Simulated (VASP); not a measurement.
# Si2Mo (I4/mmm) in VASP: further runs

The runs below take Si2Mo through relaxation of shape and atoms at fixed volume, with PBE+D4, LDA.

Everything below comes from runs of VASP 6.6.1. Logs are shortened: lines on timing, memory, paths and dates and some standing lists are left out, and cuts for length are marked.

### Step 1. The cell of the first run

Symmetry: I4/mmm, No. 139, tetragonal system. The conventional cell has a = 3.206 Å, b = 3.206 Å, c = 7.852 Å, α = 90.00°, β = 90.00°, γ = 90.00°. Within 3.4 Å of Si (site symmetry 4mm) lie 9 Si at 2.59 to 3.21 Å and 5 Mo at 2.61 to 2.63 Å. Mo (site symmetry 4/mmm) has 10 Si at 2.61 to 2.63 Å and 4 Mo at 3.21 Å within 3.4 Å.

### Step 2. Relaxation of shape and atoms at fixed volume, PBE+D4 (13.46 Å³/atom)

Input file INCAR:

```
SYSTEM = Si2Mo
PREC     = Accurate       ! precision mode
ENCUT    = 600            ! plane-wave cutoff, eV
EDIFF    = 1E-7           ! SCF threshold, eV
ISMEAR   = 0              ! smearing method
SIGMA    = 0.05           ! smearing width, eV
LREAL    = .False.        ! projectors in reciprocal space
LASPH    = .True.         ! aspherical terms in the spheres
NELM     = 100            ! most SCF steps
ALGO     = Normal         ! electronic algorithm
ISIF     = 4              ! what is computed and relaxed
LWAVE    = .False.        ! write WAVECAR
LCHARG   = .False.        ! write CHGCAR
GGA      = PE             ! functional
IVDW     = 13             ! dispersion correction
IBRION   = 2              ! ionic algorithm
NSW      = 60             ! ionic steps
EDIFFG   = -0.01          ! ionic threshold
```

Input file KPOINTS:

```
Automatic mesh
0
Gamma
  10 10 10
  0 0 0
```

Input file POSCAR:

```
Si2Mo
1.0
   -1.6032143183      1.6032143183      3.9261303471
    1.6032143183     -1.6032143183      3.9261303471
    1.6032143183      1.6032143183     -3.9261303471
Si Mo
2 1
Direct
    0.3349095674      0.3349095674      0.0000000000
    0.6650904326      0.6650904326      0.0000000000
    0.0000000000      0.0000000000      0.0000000000
```

Potentials or basis: VASP PAW PBE potentials, release 64 (Si, Mo_sv).

Run with:

```console
> cat potpaw_PBE.64/Si/POTCAR potpaw_PBE.64/Mo_sv/POTCAR > POTCAR
> mpirun -np 1 vasp_std > vasp.out
```

OUTCAR:

```text
SYSTEM = Si2Mo
   PREC = Accurate
   ENCUT = 600
   EDIFF = 1E-7
   ISMEAR = 0
   LREAL = .False.
   LASPH = .True.
   NELM = 100
   ISIF = 4
   GGA = PE
   IVDW = 13
   IBRION = 2
   NSW = 60
   EDIFFG = -0.01

 ion  position               nearest neighbor table
   1  0.335  0.335  0.000-   2 2.59   3 2.61   3 2.61   3 2.61   3 2.61   3 2.63   2 2.63   2 2.63
                             2 2.63   2 2.63
   2  0.665  0.665  0.000-   1 2.59   3 2.61   3 2.61   3 2.61   3 2.61   3 2.63   1 2.63   1 2.63
                             1 2.63   1 2.63
   3  0.000  0.000  0.000-   2 2.61   2 2.61   2 2.61   1 2.61   1 2.61   1 2.61   2 2.61   1 2.61
                             1 2.63   2 2.63

  LATTYP: Found a body centered tetragonal cell.
 ALAT       =     3.2064286366
 C/A-ratio  =     2.4489117283

  Lattice vectors:

 A1 = (  -1.6032143183,   1.6032143183,   3.9261303471)
 A2 = (   1.6032143183,  -1.6032143183,   3.9261303471)
 A3 = (   1.6032143183,   1.6032143183,  -3.9261303471)

Analysis of symmetry for initial positions (statically):
=====================================================================
 Subroutine PRICEL returns:
 Original cell was already a primitive cell.

 Routine SETGRP: Setting up the symmetry group for a
 body centered tetragonal supercell.

 Subroutine GETGRP returns: Found 16 space group operations
 (whereof 16 operations were pure point group operations)
 out of a pool of 16 trial point group operations.

The static configuration has the point symmetry D_4h.

Analysis of symmetry for dynamics (positions and initial velocities):
=====================================================================
 Subroutine PRICEL returns:
 Original cell was already a primitive cell.

 Routine SETGRP: Setting up the symmetry group for a
 body centered tetragonal supercell.

 Subroutine GETGRP returns: Found 16 space group operations
 (whereof 16 operations were pure point group operations)
 out of a pool of 16 trial point group operations.

The dynamic configuration has the point symmetry D_4h.

 Subroutine INISYM returns: Found 16 space group operations
 (whereof 16 operations are pure point group operations),
 and found     1 'primitive' translations

----------------------------------------------------------------------------------------

                                     Primitive cell

  volume of cell :      40.3653

  direct lattice vectors                    reciprocal lattice vectors
    -1.603214318  1.603214318  3.926130347     0.000000000  0.311873462  0.127351859
     1.603214318 -1.603214318  3.926130347     0.311873462  0.000000000  0.127351859
     1.603214318  1.603214318 -3.926130347     0.311873462  0.311873462  0.000000000

  length of vectors
[... 84 lines left out ...]
   EDIFF  = 0.1E-06   stopping-criterion for ELM
   LREAL  =      F    real-space projection
   EDIFFG = -.1E-01   stopping-criterion for IOM
   NSW    =     60    number of steps for IOM
   IBRION =      2    ionic relax: 0-MD 1-quasi-New 2-CG
   NFREE  =      1    steps in history (QN), initial steepest desc. (CG)
   ISIF   =      4    stress and relaxation
   ISYM   =      2    0-nonsym 1-usesym 2-fastsym
   POTIM  = 0.5000    time-step for ionic-motion
   TEBEG  =    0.0;   TEEND  =   0.0 temperature during run
   PSTRESS=    0.0 pullay stress
   NELECT =      22.0000    total number of electrons
   NUPDOWN=      -1.0000    fix difference up-down
   EMIN   =  10.00;   EMAX   =-10.00  energy-range for DOS
   EFERMI =   0.00;   METHOD = LEGACY
   ISMEAR =     0;   SIGMA  =   0.05  broadening in eV -4-tet -1-fermi 0-gaus
   EFERMI_NEDOS =   21; number of points for ismear=-14 and -15
   IALGO  =     38    algorithm
   IMIX   =      4    mixing-type and parameters
     AMIX     =   0.40;   BMIX     =  1.00
     AMIX_MAG =   1.60;   BMIX_MAG =  1.00
  volume/ion in A,a.u.               =      13.46        90.80
  Fermi-wavevector in a.u.,A,eV,Ry     =   1.337252  2.527039 24.330505  1.788242
  Thomas-Fermi vector in A             =   2.465815
   LORBIT       =      0    0 simple, 1 ext, 2 COOP (PROOUT), +10 PAW based schemes
   GGA     = PE    functional components
   LHFCALC =     F    Hartree Fock is set to
   AEXX    =    0.0000 exact exchange contribution
   IVDW    =    13    specifies the selected vdW correction
   LEPSILON=     F    determine dielectric tensor
   LRPA    =     F    only Hartree local field effects (RPA)
 conjugate gradient relaxation of ions
 non-spin polarized calculation
 Gauss-broadening in eV      SIGMA  =   0.05
  energy-cutoff  :      600.00
  volume of cell :       40.37
 maximum number of plane-waves:      1364
   NGX = 19   NGY = 19   NGZ = 19

--------------------------------------- Ionic step        1  -------------------------------------------

 number of electron      22.0000000 magnetization

 Free energy of the ion-electron system (eV)
  ---------------------------------------------------
  ext. energy  EPLUGINS =         0.00000000
  ---------------------------------------------------
  free energy    TOTEN  =       -23.25831747 eV

  energy without entropy =      -23.25787346  energy(sigma->0) =      -23.25809547

------------------------ aborting loop because EDIFF is reached ----------------------------------------

  DFT-D4 for vdW energy calculation

  Edisp (eV):   -1.65273
[... 155 lines left out ...]
--------------------------------------- Ionic step        5  -------------------------------------------

 number of electron      22.0000000 magnetization

 Free energy of the ion-electron system (eV)
  ---------------------------------------------------
  ext. energy  EPLUGINS =         0.00000000
  ---------------------------------------------------
  free energy    TOTEN  =       -23.25838220 eV

  energy without entropy =      -23.25793403  energy(sigma->0) =      -23.25815812

 E-fermi :  12.1276     XC(G=0): -12.4120

 val. band max:       12.1014947340   @ k =  -0.2000  -0.3000   0.2000
 cond. band min:      12.2402804363   @ k =   0.5000   0.5000   0.3000
 fundamental gap:      0.1387857022
 Fermi energy:        12.1275535682

 k-point     1 :       0.0000    0.0000    0.0000
  band No.  band energies     occupation
      1     -48.5090      2.00000
      2     -22.6596      2.00000
      3     -22.5852      2.00000
      4     -22.5852      2.00000
      5      -1.1837      2.00000
      6       5.8430      2.00000
      7       8.8072      2.00000
      8       9.1794      2.00000
      9       9.5985      2.00000
     10       9.5985      2.00000
     11      12.5713      0.00000
     12      15.3326      0.00000
     13      15.4215      0.00000
     14      15.6977      0.00000
[... 401 lines left out ...]
      2     -22.7879      2.00000
      3     -22.7198      2.00000
      4     -22.6266      2.00000
      5       2.8536      2.00000
      6       3.9238      2.00000
      7       6.5083      2.00000
      8       8.3492      2.00000
      9       9.2259      2.00000
     10       9.9690      2.00000
     11      10.3051      2.00000
     12      12.7529      0.00000
     13      13.7076      0.00000
     14      15.5224      0.00000
     15      17.1266      0.00000

 [... further k-points ...]

------------------------ aborting loop because EDIFF is reached ----------------------------------------

  DFT-D4 for vdW energy calculation

  Edisp (eV):   -1.65281
[... 26 lines left out ...]
  FREE ENERGIE OF THE ION-ELECTRON SYSTEM (eV)
  ---------------------------------------------------
  free  energy   TOTEN  =       -24.9111918065 eV

  energy  without entropy=      -24.9107436297  energy(sigma->0) =      -24.91096772

 reached required accuracy - stopping structural energy minimisation
```

OSZICAR:

```text
N       E                     dE             d eps       ncg     rms          rms(c)
DAV:   1     0.135663862809E+03    0.13566E+03   -0.12298E+04  3060   0.155E+03
DAV:   2    -0.208997565924E+02   -0.15656E+03   -0.15438E+03  3760   0.357E+02
[... 32 lines left out ...]
   4 F= -.24911178E+02 E0= -.24910954E+02  d E =-.125709E-03
       N       E                     dE             d eps       ncg     rms          rms(c)
DAV:   1    -0.232584044415E+02   -0.34385E-04   -0.12094E-03  3550   0.305E-01    0.261E-02
DAV:   2    -0.232583867769E+02    0.17665E-04   -0.49208E-05  3627   0.543E-02    0.137E-02
DAV:   3    -0.232583825606E+02    0.42163E-05   -0.11557E-05  3781   0.264E-02    0.497E-03
DAV:   4    -0.232583822008E+02    0.35976E-06   -0.15566E-06  3774   0.952E-03    0.193E-03
DAV:   5    -0.232583822036E+02   -0.27749E-08   -0.92044E-08  1849   0.208E-03
   5 F= -.24911192E+02 E0= -.24910968E+02  d E =-.137875E-04
```

CONTCAR:

```text
Si2Mo
   1.00000000000000
    -1.6038370110914000    1.6038370110914000    3.9230822836690891
     1.6038370110914000   -1.6038370110914000    3.9230822836690891
     1.6038370110914000    1.6038370110914000   -3.9230822836690891
  Si              Mo
     2     1
Direct
     0.3351996199252160    0.3351996199252160    0.0000000000000000
     0.6648003800747839    0.6648003800747839    0.0000000000000000
     0.0000000000000000    0.0000000000000000    0.0000000000000000

  0.00000000E+00  0.00000000E+00  0.00000000E+00
  0.00000000E+00  0.00000000E+00  0.00000000E+00
  0.00000000E+00  0.00000000E+00  0.00000000E+00
```

Wall time 2.3 min (1 thread of Intel Xeon Platinum 8488C (Sapphire Rapids), shared host); peak memory 0.25 GiB.

Results:

```yaml
Free_energy: -24.9112 eV
Energy_gained_by_relaxing: 0.0 meV/atom
Ionic_steps: 5
Pressure_after_relaxing: -4.0 GPa
Band_gap_on_the_k_mesh: zero (bands 11 and 12 overlap by 0.94 eV)
Dispersion_energy_per_atom: -0.551 eV
```

Step by step:
```csv
step,energy change (eV),largest force (eV/Å),pressure (GPa),volume (Å³)
1,0.0000,0.0441,-4.11,40.37
2,-0.0001,0.0015,-4.04,40.37
3,-0.0001,0.0122,-4.05,40.37
4,-0.0001,0.0110,-4.06,40.37
5,-0.0001,0.0006,-4.05,40.37
```

Final structure:
```xyz
3
Lattice="-1.6038 1.6038 3.9231 1.6038 -1.6038 3.9231 1.6038 1.6038 -3.9231" Properties=species:S:1:pos:R:3 pbc="T T T"
Si    0.0000    0.0000    2.6300
Si    0.0000    0.0000    5.2161
Mo    0.0000    0.0000    0.0000
```

Levels at points of the mesh, in eV from the Fermi level:
```csv
k point,band 7,band 8,band 9,band 10,band 11,band 12,band 13,band 14,band 15
"(0.00, 0.00, 0.00)",-3.32,-2.95,-2.53,-2.53,0.44,3.21,3.29,3.57,3.57
"(0.50, 0.00, 0.00)",-4.85,-4.40,-2.49,-2.47,-0.42,2.33,3.17,4.13,4.28
"(0.50, 0.50, 0.00)",-5.54,-5.12,-4.34,-2.95,-1.14,2.38,2.80,3.23,3.43
"(0.50, 0.50, 0.50)",-3.42,-2.09,-0.49,-0.49,-0.41,-0.41,0.58,4.82,5.17
```

[end of part 1 of 2]

The gap in the log of VASP goes by the Fermi energy; the results here count the filled bands.